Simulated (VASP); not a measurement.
# AlIn5N6 (P-3m1) in VASP: further runs, part 2 of 2

VASP 6.6.1. The steps go on from the part before.

**4. Relaxation of cell and atoms, PBE**

This run uses another cell than the first one, of 17.07 Å³/atom.

File INCAR:

```
SYSTEM = AlIn5N6
PREC = Accurate
ENCUT = 600
EDIFF = 1E-7
ISMEAR = 0
SIGMA = 0.1
LREAL = .FALSE.
LASPH = .TRUE.
NELM = 120
ALGO = Normal
ISIF = 3
LWAVE = .FALSE.
LCHARG = .FALSE.
GGA = PE
IBRION = 2
NSW = 90
EDIFFG = -0.04
GGA_COMPAT = .FALSE.
NELMIN = 4
```

File KPOINTS:

```
Automatic mesh
0
G
  6 6 1
  0 0 0
```

File POSCAR:

```
AlIn5N6
1.0
    3.6414908500      0.0000000000      0.0000000000
   -1.8207454200      3.1536235800      0.0000000000
    0.0000000000      0.0000000000     17.8395889700
Al In N
1 5 6
Direct
    0.0000000000      0.0000000000      0.0000000000
    0.6666666700      0.3333333300      0.6666666700
    0.0000000000      0.0000000000      0.5000000000
    0.3333333300      0.6666666700      0.3333333300
    0.6666666700      0.3333333300      0.1666666700
    0.3333333300      0.6666666700      0.8333333300
    0.0000000000      0.0000000000      0.7500000000
    0.3333333300      0.6666666700      0.5833333300
    0.6666666700      0.3333333300      0.4166666700
    0.0000000000      0.0000000000      0.2500000000
    0.3333333300      0.6666666700      0.0833333300
    0.6666666700      0.3333333300      0.9166666700
```

Potentials or basis: VASP PAW PBE potentials, release 64 (Al, In_d, N).

The run is started by

```sh
cat potpaw_PBE.64/Al/POTCAR potpaw_PBE.64/In_d/POTCAR potpaw_PBE.64/N/POTCAR > POTCAR
mpirun -np 1 vasp_std > vasp.out
```

OUTCAR:

```text
SYSTEM = AlIn5N6
   PREC = Accurate
   ENCUT = 600
   EDIFF = 1E-7
   ISMEAR = 0
   LREAL = .FALSE.
   LASPH = .TRUE.
   NELM = 120
   ISIF = 3
   GGA = PE
   IBRION = 2
   NSW = 90
   EDIFFG = -0.04
   NELMIN = 4

 ion  position               nearest neighbor table
   1  0.000  0.000  0.000-   5 3.64   6 3.64   6 3.64   5 3.64   5 3.64   6 3.64
   2  0.667  0.333  0.667-   7 2.57   7 2.57   7 2.57   8 2.57   8 2.57   8 2.57   6 3.64   6 3.64
                             6 3.64   3 3.64   3 3.64   3 3.64
   3  0.000  0.000  0.500-   8 2.57   9 2.57   8 2.57   9 2.57   9 2.57   8 2.57   2 3.64   4 3.64
                             4 3.64   2 3.64   4 3.64   2 3.64
   4  0.333  0.667  0.333-  10 2.57  10 2.57  10 2.57   9 2.57   9 2.57   9 2.57   5 3.64   5 3.64
                             5 3.64   3 3.64   3 3.64   3 3.64
   5  0.667  0.333  0.167-  10 2.57  10 2.57  10 2.57  11 2.57  11 2.57  11 2.57   4 3.64   4 3.64
                             4 3.64   1 3.64   1 3.64   1 3.64
   6  0.333  0.667  0.833-   7 2.57   7 2.57   7 2.57  12 2.57  12 2.57  12 2.57   2 3.64   2 3.64
                             2 3.64   1 3.64   1 3.64   1 3.64
[... 770 lines left out ...]

------------------------ aborting loop because EDIFF is reached ----------------------------------------
[... 87 lines left out ...]
--------------------------------------- Ionic step       13  -------------------------------------------

 number of electron      97.9999997 magnetization

 Free energy of the ion-electron system (eV)
  ---------------------------------------------------
  ext. energy  EPLUGINS =         0.00000000
  ---------------------------------------------------
  free energy    TOTEN  =       -64.96141672 eV

  energy without entropy =      -64.96045596  energy(sigma->0) =      -64.96093634

 E-fermi :   9.1861     XC(G=0): -11.9612

 val. band max:        9.0244476103   @ k =   0.0000   0.0000   0.0000
 cond. band min:       9.3026132559   @ k =   0.0000   0.0000   0.0000
 fundamental gap:      0.2781656456
 Fermi energy:         9.1860983908

 k-point     1 :       0.0000    0.0000    0.0000
  band No.  band energies     occupation
      1      -6.5181      2.00000
      2      -6.1582      2.00000
      3      -6.0628      2.00000
      4      -5.2161      2.00000
      5      -5.0808      2.00000
      6      -4.8790      2.00000
[... 455 lines left out ...]
  FREE ENERGIE OF THE ION-ELECTRON SYSTEM (eV)
  ---------------------------------------------------
  free  energy   TOTEN  =       -64.9614167182 eV

  energy  without entropy=      -64.9604559648  energy(sigma->0) =      -64.96093634

 reached required accuracy - stopping structural energy minimisation
```

OSZICAR:

```text
N       E                     dE             d eps       ncg     rms          rms(c)
DAV:   1     0.122971190733E+04    0.12297E+04   -0.48041E+04   820   0.236E+03
DAV:   2     0.191831186992E+03   -0.10379E+04   -0.10087E+04   812   0.624E+02
DAV:   3    -0.435774118533E+02   -0.23541E+03   -0.22637E+03  1020   0.259E+02
DAV:   4    -0.681907012519E+02   -0.24613E+02   -0.24091E+02  1088   0.804E+01
[... 183 lines left out ...]
DAV:   5    -0.649614200848E+02    0.17401E-04   -0.10881E-04  1112   0.116E-01    0.263E-02
DAV:   6    -0.649614170914E+02    0.29934E-05   -0.39785E-05  1240   0.529E-02    0.215E-02
DAV:   7    -0.649614169144E+02    0.17696E-06   -0.95789E-06  1022   0.271E-02    0.123E-02
DAV:   8    -0.649614166804E+02    0.23407E-06   -0.21729E-06  1184   0.222E-02    0.453E-03
DAV:   9    -0.649614167182E+02   -0.37817E-07   -0.36096E-07   630   0.885E-03
  13 F= -.64961417E+02 E0= -.64960936E+02  d E =-.234808E-02
```

Run time: 36 min. Hardware: 1 thread of Oxide Virtual Turin-like, shared host; peak memory 0.4 GiB.

What came out:

| Property | Result |
| --- | --- |
| Free energy | -64.9614 eV |
| Relaxed volume | 12.27 Å³/atom |
| Relaxed cell | a = 3.256 Å, b = 3.256 Å, c = 16.042 Å, α = 90.00°, β = 90.00°, γ = 120.00° |
| Space group after relaxing (to 0.1 Å) | P-3m1 (No. 164) |
| Energy gained by relaxing | 537.2 meV/atom |
| Ionic steps | 13 |
| Pressure after relaxing | -0.2 GPa |
| Largest force after relaxing | 0.022 eV/Å |
| Band gap on the k mesh | 0.28 eV |

Forces in eV/Å, atoms in the order of the input:
```
Al   0.000  0.000  0.000
In   0.000  0.000  0.017
In   0.000  0.000  0.000
In   0.000  0.000 -0.017
In   0.000  0.000  0.003
In   0.000  0.000 -0.003
N    0.000  0.000 -0.010
N    0.000  0.000  0.022
N    0.000  0.000 -0.022
N    0.000  0.000  0.010
N    0.000  0.000 -0.012
N    0.000  0.000  0.012
```

The path:
```tsv
step	energy change (eV)	largest force (eV/Å)	pressure (GPa)	volume (Å³)
1	0.0000	0.8460	-24.19	204.87
2	-5.4627	2.2512	15.67	137.55
3	-5.9266	1.8896	0.05	148.45
4	-5.9254	1.9199	1.22	147.44
5	-6.2119	0.9352	1.67	146.40
6	-6.3109	0.7640	2.63	145.35
7	-6.3626	0.4493	-2.84	149.93
8	-6.3714	0.4280	-1.44	148.64
9	-6.4130	0.3398	-0.40	147.57
10	-6.4239	0.3296	0.55	146.69
11	-6.4442	0.1393	0.10	147.03
12	-6.4442	0.1412	0.11	147.01
13	-6.4465	0.0223	-0.22	147.28
```

Final structure:
```yaml
crystal:
  lattice:
    - [3.25597, 0.00000, 0.00000]
    - [-1.62799, 2.81975, 0.00000]
    - [0.00000, 0.00000, 16.04227]
  atoms:
    - { symbol: Al, position: [0.00000, 0.00000, 0.00000] }
    - { symbol: In, position: [0.66667, 0.33333, 0.67119] }
    - { symbol: In, position: [0.00000, 0.00000, 0.50000] }
    - { symbol: In, position: [0.33333, 0.66667, 0.32881] }
    - { symbol: In, position: [0.66667, 0.33333, 0.15731] }
    - { symbol: In, position: [0.33333, 0.66667, 0.84269] }
    - { symbol: N, position: [0.00000, 0.00000, 0.75703] }
    - { symbol: N, position: [0.33333, 0.66667, 0.58555] }
    - { symbol: N, position: [0.66667, 0.33333, 0.41445] }
    - { symbol: N, position: [0.00000, 0.00000, 0.24297] }
    - { symbol: N, position: [0.33333, 0.66667, 0.06829] }
    - { symbol: N, position: [0.66667, 0.33333, 0.93171] }
```

Caveat: the volume moved by over 15 % at a fixed basis, so the end points are rough; semilocal functionals underestimate gaps, and a narrow one can read as zero; spin-orbit coupling is left out, which moves the levels of the heavy elements.

**5. Single point, PBE, collinear spin, ferromagnetic start**

This run uses another cell than the first one, of 17.07 Å³/atom.

File INCAR:

```
  PREC = Accurate
  ENCUT = 600
  EDIFF = 1E-6
  ISMEAR = 0
  SIGMA = 0.1
  LREAL = False
  LASPH = True
  NELM = 200
  ALGO = Normal
  ISIF = 2
  LWAVE = False
  LCHARG = False
  ISPIN = 2
  MAGMOM = 0 0 0 0 0 0 1 1 1 1 1 1
  LORBIT = 11
  GGA = PE
  NBANDS = 65
  GGA_COMPAT = False
```

File KPOINTS:

```
Automatic mesh
0
Gamma
  6 6 1
```

POSCAR is that of step 4.

The run is started by

```sh
cat potpaw_PBE.64/Al/POTCAR potpaw_PBE.64/In_d/POTCAR potpaw_PBE.64/N/POTCAR > POTCAR
mpirun -np 1 vasp_std > vasp.out
```

It took 7.9 min on 1 thread of Oxide Virtual Turin-like, shared host; peak memory 0.5 GiB.

Results (log left out):

```yaml
Free_energy: -58.5149 eV
Pressure: -24.2 GPa
Largest_force: 0.846 eV/Å
Band_gap_on_the_k_mesh: zero (filled and empty bands overlap)
Net_moment: 0.00 μB per cell
Valence_electrons_inside_the_program's_atomic_spheres: Al 0.54; In 11.08, 11.07 (each value once); N 3.46, 3.44 (each value once)
```

Forces on the atoms (eV/Å):
```
Al   0.000  0.000  0.000
In   0.000  0.000  0.004
In   0.000  0.000  0.000
In   0.000  0.000 -0.004
In   0.000  0.000 -0.203
In   0.000  0.000  0.203
N    0.000  0.000  0.004
N    0.000  0.000 -0.002
N    0.000  0.000  0.002
N    0.000  0.000 -0.004
N    0.000  0.000 -0.846
N    0.000  0.000  0.846
```

Levels at points of the mesh, in eV from the Fermi level:
Spin up:
```tsv
k point	band 45	band 46	band 47	band 48	band 49	band 50	band 51	band 52	band 53	band 54
(0.00, 0.00, 0.00)	-0.24	-0.24	-0.11	-0.11	-0.09	-0.09	0.91	0.91	2.17	2.19
(0.50, 0.00, 0.00)	-1.19	-0.73	-0.61	-0.52	-0.11	-0.11	0.93	0.95	2.58	2.98
```
Spin down:
```tsv
k point	band 47	band 48	band 49	band 50	band 51	band 52
(0.00, 0.00, 0.00)	-0.11	-0.11	-0.10	-0.10	0.91	0.91
(0.50, 0.00, 0.00)	-0.61	-0.52	-0.11	-0.11	0.93	0.95
```

Caveat: the cell stands under tension; semilocal functionals underestimate gaps, and a narrow one can read as zero; spin-orbit coupling is left out, which moves the levels of the heavy elements.

**6. Summary**

```csv
task,spin,cell,gap on the mesh (eV),pressure (GPa),largest force (eV/Å)
single point,off,"a = 3.253, b = 3.253, c = 16.039 Å, angles 90.0, 90.0, 120.0°, 12 atoms, atomic positions A",0.29,0.1,0.02
single point,off,"a = 3.641, b = 3.641, c = 17.840 Å, angles 90.0, 90.0, 120.0°, 12 atoms, atomic positions B",none,-24.2,0.85
relaxation of cell and atoms,off,"relaxed from a = 3.641, b = 3.641, c = 17.840 Å, angles 90.0, 90.0, 120.0°, 12 atoms, atomic positions B",0.28,-0.2,0.02
single point,"collinear, ferromagnetic start","a = 3.641, b = 3.641, c = 17.840 Å, angles 90.0, 90.0, 120.0°, 12 atoms, atomic positions B",none,-24.2,0.85
```

Alike in all rows: level PBE; potentials or basis VASP PAW PBE potentials, release 64 (Al, In_d, N); k mesh 6 × 6 × 1; cutoff (eV) 600; smearing gaussian 0.1 eV.

Caveats: semilocal functionals underestimate gaps, and a narrow one can read as zero; spin-orbit coupling is left out, which moves the levels of the heavy elements; the cell stands under tension (at least some runs); the volume moved by over 15 % at a fixed basis, so the end points are rough (at least some runs).

Total energies depend on the potentials used, so only differences within one code and one set of settings carry meaning.

The gap in the log of VASP goes by the Fermi energy; the results here count the filled bands.